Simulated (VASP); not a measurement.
Runs of VASP 6.6.1 on CaF3. The structure is that of space group I4/mmm (No. 139), or close to it. The cells are those of the table. 

```csv
cell,gap on the mesh (eV),pressure (GPa)
"a = 4.195 Å, angles 126.2, 126.2, 79.6°, 4 atoms",none,(a)
"a = 4.251 Å, angles 126.2, 126.2, 79.6°, 4 atoms",none,-6.1
"a = 4.139 Å, angles 126.2, 126.2, 79.6°, 4 atoms",none,(b)
"a = 4.110 Å, angles 126.2, 126.2, 79.6°, 4 atoms",none,1.3
"a = 4.167 Å, angles 126.2, 126.2, 79.6°, 4 atoms",none,-2.2
```

Alike in all rows: task single point; level PBEsol; potentials or basis VASP PAW PBE potentials, release 64 (Ca_sv, F); no spin polarisation; k mesh 10 × 10 × 10; cutoff (eV) 520; smearing fermi-dirac 0.05 eV.

Q: Fill in the values left out.

A: (a) -3.7; (b) -0.5.

Caveats: the PAW data sets were made with another functional, which shifts forces and pressure a little; an odd number of electrons without spin polarisation forces a metal; a magnetic or distorted state may lie lower.

A gap of «none» marks levels without a gap at the run's occupations.

Timing: 5 timed runs behind this (PBEsol single point; inputs of 4 atoms) took 39 to 46 s of wall time each (median 42 s), on one MPI rank of Intel Xeon 6975P-C (Granite Rapids). Launch command: `mpirun -np 1 vasp_std > vasp.out`. The hosts were shared with other jobs, which can slow a run.
